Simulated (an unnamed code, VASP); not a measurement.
**One calculation of YZnC4N4, two programs**

The input INCAR:

```
  ALGO = Normal
  EDIFF = 1E-6
  ENCUT = 520
  GGA = PE
  ISIF = 2
  ISMEAR = 0
  LASPH = True
  LCHARG = True
  LELF = True
  LREAL = False
  LVHAR = True
  LWAVE = False
  NBANDS = 40
  NELM = 100
  PREC = Accurate
  SIGMA = 0.1
```

The input KPOINTS:

```
k-points
0
Gamma
  4 4 6
```

Contents of POSCAR:

```
YZnC4N4
1.0
    7.4719973600      0.0000000000      0.0000000000
    0.0000000000      7.4719973600      0.0000000000
    0.0000000000      0.0000000000      3.2571317100
Y Zn C N
1 1 4 4
Direct
    0.0000000000      0.0000000000      0.0000000000
    0.5000000000      0.5000000000      0.0000000000
    0.1992997100      0.8007002900      0.0000000000
    0.8007002900      0.1992997100      0.0000000000
    0.1992997100      0.1992997100      0.0000000000
    0.8007002900      0.8007002900      0.0000000000
    0.3100217700      0.6899782300      0.0000000000
    0.6899782300      0.3100217700      0.0000000000
    0.3100217700      0.3100217700      0.0000000000
    0.6899782300      0.6899782300      0.0000000000
```

Input for the unnamed code:

```yaml
crystal:
  lattice:
    - [7.47199736, 0.0, 0.0]
    - [0.0, 7.47199736, 0.0]
    - [0.0, 0.0, 3.25713171]
  atoms:
    - { symbol: "Y", position: [0.0, 0.0, 0.0] }
    - { symbol: Zn, position: [0.5, 0.5, 0.0] }
    - { symbol: C, position: [0.19929971, 0.80070029, 0.0] }
    - { symbol: C, position: [0.80070029, 0.19929971, 0.0] }
    - { symbol: C, position: [0.19929971, 0.19929971, 0.0] }
    - { symbol: C, position: [0.80070029, 0.80070029, 0.0] }
    - { symbol: "N", position: [0.31002177, 0.68997823, 0.0] }
    - { symbol: "N", position: [0.68997823, 0.31002177, 0.0] }
    - { symbol: "N", position: [0.31002177, 0.31002177, 0.0] }
    - { symbol: "N", position: [0.68997823, 0.68997823, 0.0] }
basis:
  ecutwfc: 420
kpoints:
  mp_grid: { grid: [4, 4, 6] }
hamiltonian:
  xc: pbe
scf:
  occupations: { method: gaussian, width: 0.1 }
  lower_state_search: "off"
output:
  forces: true
  stress: true
  eigenvalues: true
```

Alike in both runs: task single point; functional PBE; k mesh 4 × 4 × 6; occupations gaussian, width 0.1 eV; no spin polarisation.

|  | VASP | unnamed code |
| --- | --- | --- |
| version | VASP 6.6.1 | unnamed code |
| potentials or method | VASP PAW PBE potentials, release 64 (Y_sv, Zn, C, N) | scalar-relativistic, plane waves, PAW |
| plane-wave cutoff (eV) | 520 | 420 |
| valence electrons in the cell | 59 | 59 |

The unnamed code gave:

```
gap on the k mesh at the Fermi level (eV)                     : none
pressure (GPa)                                                : 15.8
traceless stress, the component that is largest in VASP (GPa) : -11.93
rms of the force components (eV/Å)                            : 1.898
```

Problem. Which values does VASP return?

Solution. gap on the k mesh at the Fermi level (eV): none; pressure (GPa): 16.2; traceless stress, the component that is largest in VASP (GPa): -12.43; rms of the force components (eV/Å): 1.758.

Atom by atom the forces differ by 0.193 eV/Å (rms over components). A gap of «none» marks a metal or a gap that the smearing closes.

Noted on VASP's run: the standard files for N, O and F lose accuracy on very short bonds.

Run times:

- unnamed code: 4.7 s of wall time on 1 thread of an AMD EPYC 9R45 (Zen 5), started by `dft run input.yaml --threads 1 --pin off --max-ram 2560MiB --backend cpu --events-out ev --progress --plain --runs-dir out`.

Each time is that of a single run on a shared host, so it is rough. A time includes anything else that the run computed. The unnamed code was a development build. These times show the scale of the cost.
